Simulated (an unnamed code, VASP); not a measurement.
Pb in VASP and in the unnamed code

```
CELL_PARAMETERS angstrom
0.00000 2.44157 2.44157
2.44157 0.00000 2.44157
2.44157 2.44157 0.00000
ATOMIC_POSITIONS crystal
Pb 0.00000 0.00000 0.00000
```

Alike in both runs: task single point; functional LDA; k mesh 9 × 9 × 9; occupations fermi-dirac, width 0.05 eV; non-collinear spin, spin-orbit coupling.

```csv
,VASP,unnamed code
version,VASP 6.6.1,unnamed code
potentials or method,"VASP PAW LDA potentials, release 64 (Pb_d)",unnamed-code PAW
plane-wave cutoff (eV),520,420
valence electrons in the cell,14,14
```

```csv
,VASP,unnamed code,unnamed code less VASP
pressure (GPa),-0.2,-0.3,-0.06
```

LDA's correlation is that of Perdew and Zunger in VASP and of Perdew and Wang (1992) in the unnamed code.

How long it took:

|  | VASP | unnamed code |
| --- | --- | --- |
| wall time | not given | 3.2 s |
| run on | 1 core | 2 threads |
| processor | AMD EPYC 9R45 (Zen 5) | Arm Neoverse V1 |
| launch command | `mpirun -np 1 vasp_ncl > vasp.out` | `dft run input.yaml --threads 2 --pin off --max-ram 5120MiB --backend cpu --events-out ev --progress --plain --runs-dir out` |

Each run was timed once on a shared host, so it is rough. A time includes anything else that the run computed. The unnamed code was a development build. These times show the scale of the cost.
